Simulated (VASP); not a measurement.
# WS2 (P-4m2) in VASP: single point with PBE

Aim: the single point of WS2 with PBE.

Program: VASP 6.6.1. These are calculated values, not measurements. Logs are shortened: lines on timing, memory, paths and dates and some standing lists are left out, and cuts for length are marked.

### 1 The cell of the first run

The structure is tetragonal, space group P-4m2 (No. 115). Conventional cell: a = 3.802 Å, b = 3.802 Å, c = 5.376 Å, α = 90.00°, β = 90.00°, γ = 90.00°. Within 3.1 Å of W (site symmetry -4m2) lie 4 S at 2.33 Å. S (site symmetry 2mm) has 2 W at 2.33 Å within 3.1 Å.

### 2 Single point, PBE (atoms taken out)

Input file INCAR:

```
  ALGO = Normal
  EDIFF = 1E-6
  ENCUT = 500
  GGA = PE
  GGA_COMPAT = False
  ISIF = 2
  ISMEAR = 0
  LASPH = True
  LCHARG = False
  LREAL = False
  LWAVE = False
  NBANDS = 20
  NELM = 120
  PREC = Accurate
  SIGMA = 0.1
```

Input file KPOINTS:

```
k-points
0
Gamma
  4 4 4
```

Input file POSCAR:

```
WS2
1.0
    3.8016080800      0.0000000000      0.0000000000
    0.0000000000      3.8016080800      0.0000000000
    0.0000000000      0.0000000000      5.3762857100
W S
1 2
Direct
    0.0000000000      0.0000000000      0.0000000000
    0.5000000000      0.0000000000      0.2500000000
    0.0000000000      0.5000000000      0.7500000000
```

Potentials or basis: VASP PAW PBE potentials, release 64 (W_sv, S).

Command:

```
cat potpaw_PBE.64/W_sv/POTCAR potpaw_PBE.64/S/POTCAR > POTCAR
mpirun -np 1 vasp_std > vasp.out
```

OUTCAR:

```text
EDIFF = 1E-6
   ENCUT = 500
   GGA = PE
   ISIF = 2
   ISMEAR = 0
   LASPH = True
   LREAL = False
   NELM = 120
   PREC = Accurate

 ion  position               nearest neighbor table
   1  0.000  0.000  0.000-   2 2.33   3 2.33   3 2.33   2 2.33
   2  0.500  0.000  0.250-   1 2.33   1 2.33
   3  0.000  0.500  0.750-   1 2.33   1 2.33

  LATTYP: Found a simple tetragonal cell.
 ALAT       =     3.8016080800
 C/A-ratio  =     1.4142135635

  Lattice vectors:

 A1 = (   3.8016080800,   0.0000000000,   0.0000000000)
 A2 = (   0.0000000000,   3.8016080800,   0.0000000000)
 A3 = (   0.0000000000,   0.0000000000,   5.3762857100)

Analysis of symmetry for initial positions (statically):
=====================================================================
 Subroutine PRICEL returns:
 Original cell was already a primitive cell.

 Routine SETGRP: Setting up the symmetry group for a
 simple tetragonal supercell.

 Subroutine GETGRP returns: Found  8 space group operations
 (whereof  8 operations were pure point group operations)
 out of a pool of 16 trial point group operations.

The static configuration has the point symmetry D_2d.

Analysis of symmetry for dynamics (positions and initial velocities):
=====================================================================
 Subroutine PRICEL returns:
 Original cell was already a primitive cell.

 Routine SETGRP: Setting up the symmetry group for a
 simple tetragonal supercell.

 Subroutine GETGRP returns: Found  8 space group operations
 (whereof  8 operations were pure point group operations)
 out of a pool of 16 trial point group operations.

The dynamic configuration has the point symmetry D_2d.

 Subroutine INISYM returns: Found  8 space group operations
 (whereof  8 operations are pure point group operations),
 and found     1 'primitive' translations

----------------------------------------------------------------------------------------

                                     Primitive cell

  volume of cell :      77.6993

  direct lattice vectors                    reciprocal lattice vectors
     3.801608080  0.000000000  0.000000000     0.263046579  0.000000000  0.000000000
     0.000000000  3.801608080  0.000000000     0.000000000  0.263046579  0.000000000
     0.000000000  0.000000000  5.376285710     0.000000000  0.000000000  0.186002020

  length of vectors
     3.801608080  3.801608080  5.376285710     0.263046579  0.263046579  0.186002020

  position of ions in fractional coordinates (direct lattice)
     0.000000000  0.000000000  0.000000000
     0.500000000  0.000000000  0.250000000
     0.000000000  0.500000000  0.750000000

  ion indices of the primitive-cell ions
   primitive index   ion index
                 1           1
                 2           2
                 3           3

----------------------------------------------------------------------------------------

 KPOINTS: k-points

Automatic generation of k-mesh.
 Grid dimensions read from file:
 generate k-points for:    4    4    4

 Generating k-lattice:

  Cartesian coordinates                     Fractional coordinates (reciprocal lattice)
     0.065761645  0.000000000  0.000000000     0.250000000  0.000000000  0.000000000
     0.000000000  0.065761645  0.000000000     0.000000000  0.250000000  0.000000000
     0.000000000  0.000000000  0.046500505     0.000000000  0.000000000  0.250000000

  Length of vectors
     0.065761645  0.065761645  0.046500505

  Shift w.r.t. Gamma in fractional coordinates (k-lattice)
     0.000000000  0.000000000  0.000000000

 Subroutine IBZKPT returns following result:
 ===========================================

 Found     18 irreducible k-points:

 Following reciprocal coordinates:
            Coordinates               Weight
  0.000000  0.000000  0.000000      1.000000
  0.250000  0.000000  0.000000      4.000000
  0.500000  0.000000  0.000000      2.000000
  0.250000  0.250000  0.000000      4.000000
  0.500000  0.250000  0.000000      4.000000
  0.500000  0.500000  0.000000      1.000000
[... 10 lines left out ...]
  0.500000  0.250000  0.500000      4.000000
  0.500000  0.500000  0.500000      1.000000
   k-points           NKPTS =     18   k-points in BZ     NKDIM =     18   number of bands    NBANDS=     20
   number of dos      NEDOS =    301   number of ions     NIONS =      3
   total plane-waves  NPLWV =  31360
   dimension x,y,z NGX =    28 NGY =   28 NGZ =   40
   dimension x,y,z NGXF=    56 NGYF=   56 NGZF=   80
   ions per type =               1   2
   NGX,Y,Z   is equivalent  to a cutoff of  12.24, 12.24, 12.37 a.u.
   NGXF,Y,Z  is equivalent  to a cutoff of  24.49, 24.49, 24.74 a.u.
 SYSTEM =  unknown system
   PREC   = accura    normal or accurate (medium, high low for compatibility)
   ISTART =      0    job   : 0-new  1-cont  2-samecut
   ICHARG =      2    charge: 1-file 2-atom 10-const
   ISPIN  =      1    spin polarized calculation?
   LNONCOLLINEAR =      F non collinear calculations
   LSORBIT =      F    spin-orbit coupling
   LASPH  =      T    aspherical Exc in radial PAW
   ENCUT  =  500.0 eV  36.75 Ry    6.06 a.u.   6.93  6.93  9.80*2*pi/ulx,y,z
   NELM   =    120;   NELMIN=  2; NELMDL= -5     # of ELM steps
   EDIFF  = 0.1E-05   stopping-criterion for ELM
   LREAL  =      F    real-space projection
[... 7 lines left out ...]
   TEBEG  =    0.0;   TEEND  =   0.0 temperature during run
   PSTRESS=    0.0 pullay stress
   NELECT =      26.0000    total number of electrons
   NUPDOWN=      -1.0000    fix difference up-down
   EMIN   =  10.00;   EMAX   =-10.00  energy-range for DOS
   EFERMI =   0.00;   METHOD = LEGACY
   ISMEAR =     0;   SIGMA  =   0.10  broadening in eV -4-tet -1-fermi 0-gaus
   EFERMI_NEDOS =   21; number of points for ismear=-14 and -15
   IALGO  =     38    algorithm
   IMIX   =      4    mixing-type and parameters
     AMIX     =   0.40;   BMIX     =  1.00
     AMIX_MAG =   1.60;   BMIX_MAG =  1.00
  volume/ion in A,a.u.               =      25.90       174.78
  Fermi-wavevector in a.u.,A,eV,Ry     =   1.136563  2.147793 17.575679  1.291776
  Thomas-Fermi vector in A             =   2.273268
   LORBIT       =      0    0 simple, 1 ext, 2 COOP (PROOUT), +10 PAW based schemes
   GGA     = PE    functional components
   LHFCALC =     F    Hartree Fock is set to
   AEXX    =    0.0000 exact exchange contribution
   IVDW    =     0    specifies the selected vdW correction
   LEPSILON=     F    determine dielectric tensor
   LRPA    =     F    only Hartree local field effects (RPA)
 non-spin polarized calculation
 Gauss-broadening in eV      SIGMA  =   0.10
  energy-cutoff  :      500.00
  volume of cell :       77.70
 maximum number of plane-waves:      1990
 NGX is ok and might be reduce to    28

 number of electron      25.9999992 magnetization

 Free energy of the ion-electron system (eV)
  ---------------------------------------------------
  ext. energy  EPLUGINS =         0.00000000
  ---------------------------------------------------
  free energy    TOTEN  =       -21.25909853 eV

  energy without entropy =      -21.23458525  energy(sigma->0) =      -21.24684189

 E-fermi :   3.8145     XC(G=0):  -9.0254

 val. band max:        3.7902260637   @ k =   0.5000   0.2500   0.5000
 cond. band min:       3.8155799644   @ k =   0.2500   0.0000   0.2500
 fundamental gap:      0.0253539007
 Fermi energy:         3.8144910271

 k-point     1 :       0.0000    0.0000    0.0000
  band No.  band energies     occupation
      1     -70.8027      2.00000
      2     -35.1052      2.00000
      3     -35.1052      2.00000
      4     -34.8727      2.00000
      5     -10.1629      2.00000
      6      -9.0672      2.00000
[... 12 lines left out ...]
     19      10.6813      0.00000
     20      10.8194      0.00000

 k-point     2 :       0.2500    0.0000    0.0000
  band No.  band energies     occupation
      1     -70.8024      2.00000
      2     -35.1241      2.00000
      3     -35.1041      2.00000
      4     -34.8702      2.00000
      5      -9.8793      2.00000
      6      -9.0822      2.00000
[... 12 lines left out ...]
     19      10.8994      0.00000
     20      11.1239      0.00000

 k-point     3 :       0.5000    0.0000    0.0000
  band No.  band energies     occupation
      1     -70.8022      2.00000
      2     -35.1428      2.00000
      3     -35.1030      2.00000
      4     -34.8677      2.00000
      5      -9.4495      2.00000
      6      -9.2350      2.00000
[... 12 lines left out ...]
     19      10.4431      0.00000
     20      11.6529      0.00000

 k-point     4 :       0.2500    0.2500    0.0000
  band No.  band energies     occupation
      1     -70.8022      2.00000
      2     -35.1230      2.00000
      3     -35.1228      2.00000
      4     -34.8677      2.00000
      5      -9.6230      2.00000
      6      -9.0530      2.00000
[... 12 lines left out ...]
     19      10.7720      0.00000
     20      11.6099      0.00000

 k-point     5 :       0.5000    0.2500    0.0000
  band No.  band energies     occupation
      1     -70.8019      2.00000
      2     -35.1416      2.00000
      3     -35.1217      2.00000
      4     -34.8653      2.00000
      5      -9.2439      2.00000
      6      -9.1373      2.00000
[... 12 lines left out ...]
     19      10.7534      0.00000
     20      10.8495      0.00000

 k-point     6 :       0.5000    0.5000    0.0000
  band No.  band energies     occupation
      1     -70.8016      2.00000
      2     -35.1403      2.00000
      3     -35.1403      2.00000
      4     -34.8629      2.00000
      5      -9.0338      2.00000
      6      -9.0338      2.00000
[... 12 lines left out ...]
     19      10.4168      0.00000
     20      10.4168      0.00000

 k-point     7 :       0.0000    0.0000    0.2500
  band No.  band energies     occupation
      1     -70.8027      2.00000
      2     -35.1051      2.00000
      3     -35.1051      2.00000
      4     -34.8728      2.00000
      5     -10.0469      2.00000
      6      -9.2039      2.00000
[... 12 lines left out ...]
     19       9.8978      0.00000
     20      11.4070      0.00000
[... 139 lines left out ...]
 k-point    14 :       0.2500    0.0000    0.5000
  band No.  band energies     occupation
      1     -70.8025      2.00000
      2     -35.1241      2.00000
      3     -35.1041      2.00000
      4     -34.8704      2.00000
      5      -9.6516      2.00000
      6      -9.3161      2.00000
[... 12 lines left out ...]
     19       9.7872      0.00000
     20      11.4160      0.00000

 k-point    15 :       0.5000    0.0000    0.5000
  band No.  band energies     occupation
      1     -70.8021      2.00000
      2     -35.1428      2.00000
      3     -35.1030      2.00000
      4     -34.8679      2.00000
      5      -9.4141      2.00000
      6      -9.2373      2.00000
[... 12 lines left out ...]
     19       9.3395      0.00000
     20      12.3307      0.00000

 k-point    16 :       0.2500    0.2500    0.5000
  band No.  band energies     occupation
      1     -70.8022      2.00000
      2     -35.1229      2.00000
      3     -35.1228      2.00000
      4     -34.8679      2.00000
      5      -9.4455      2.00000
      6      -9.2267      2.00000
[... 12 lines left out ...]
     19      10.4505      0.00000
     20      11.5690      0.00000

 k-point    17 :       0.5000    0.2500    0.5000
  band No.  band energies     occupation
      1     -70.8019      2.00000
      2     -35.1416      2.00000
      3     -35.1217      2.00000
      4     -34.8654      2.00000
      5      -9.2265      2.00000
      6      -9.1406      2.00000
[... 12 lines left out ...]
     19      10.7981      0.00000
     20      11.8076      0.00000

 k-point    18 :       0.5000    0.5000    0.5000
  band No.  band energies     occupation
      1     -70.8016      2.00000
      2     -35.1403      2.00000
      3     -35.1403      2.00000
      4     -34.8631      2.00000
      5      -9.0382      2.00000
      6      -9.0382      2.00000
[... 12 lines left out ...]
     19      11.2847      0.00000
     20      12.3658      0.00000

------------------------ aborting loop because EDIFF is reached ----------------------------------------

  FORCE on cell =-STRESS in cart. coord.  units (eV):
  Direction    XX          YY          ZZ          XY          YZ          ZX
  --------------------------------------------------------------------------------------
  -------------------------------------------------------------------------------------
  Total       -2.9064693     -2.9064693     -2.2842522      0.0000000      0.0000000      0.0000000
  in kB      -59.9320720    -59.9320720    -47.1018120      0.0000000      0.0000000      0.0000000
  external PRESSURE =     -55.6553187 kB  Pullay stress =       0.0000000 kB

 VOLUME and BASIS-vectors are now :
 -----------------------------------------------------------------------------
  energy-cutoff  :      500.00
  volume of cell :       77.70
      direct lattice vectors                 reciprocal lattice vectors
     3.801608080  0.000000000  0.000000000     0.263046579  0.000000000  0.000000000
     0.000000000  3.801608080  0.000000000     0.000000000  0.263046579  0.000000000
     0.000000000  0.000000000  5.376285710     0.000000000  0.000000000  0.186002020

 POSITION                                       TOTAL-FORCE (eV/Angst)
 -----------------------------------------------------------------------------------
      0.00000      0.00000      0.00000        -0.000000      0.000000      0.000000
      1.90080      0.00000      1.34407         0.000000      0.000000     -1.034124
      0.00000      1.90080      4.03221         0.000000      0.000000      1.034124
 -----------------------------------------------------------------------------------
    total drift:                               -0.000000      0.000000      0.000000

  FREE ENERGIE OF THE ION-ELECTRON SYSTEM (eV)
  ---------------------------------------------------
  free  energy   TOTEN  =       -21.2590985304 eV

  energy  without entropy=      -21.2345852512  energy(sigma->0) =      -21.24684189
```

Run time: 39 s. Hardware: 1 thread of Intel Xeon 8259CL, shared host; peak memory 0.19 GiB.

What came out:

```yaml
Free_energy: -21.2591 eV
Pressure: -5.6 GPa
Largest_force: 1.034 eV/Å
Band_gap_on_the_k_mesh: zero (bands 13 and 14 overlap by 0.65 eV)
```

Forces on the atoms (eV/Å):
```
W    0.000  0.000  0.000
S    0.000  0.000 -1.034
S    0.000  0.000  1.034
```

Levels at points of the mesh, in eV from the Fermi level:
```
           k point  band 10  band 11  band 12  band 13  band 14  band 15  band 16  band 17
(0.00, 0.00, 0.00)    -4.01    -2.17    -2.17    -0.21     0.08     1.76     2.83     3.89
(0.50, 0.00, 0.00)    -4.23    -3.05    -2.93    -0.05     1.21     1.42     1.51     2.51
(0.50, 0.50, 0.00)    -2.89    -2.89    -2.21    -0.53    -0.53     0.22     1.07     1.18
(0.00, 0.00, 0.50)    -4.47    -1.96    -1.96    -0.20    -0.04     2.16     3.64     3.64
(0.50, 0.00, 0.50)    -4.26    -2.89    -2.66    -0.09     1.06     1.41     2.46     2.90
(0.50, 0.50, 0.50)    -3.00    -2.90    -2.90    -0.51    -0.51     0.33     0.51     1.96
```

Caveat: the k points lie up to 0.41 Å⁻¹ apart, too coarse for converged energies and pressures of a metal; the cell differs from its parent crystal (atoms taken out); spin-orbit coupling is left out, which moves the levels of the heavy elements; forces of over 1 eV/Å act on the atoms, so gaps and moduli don't describe the material at rest.

The gap in the log of VASP goes by the Fermi energy; the results here count the filled bands.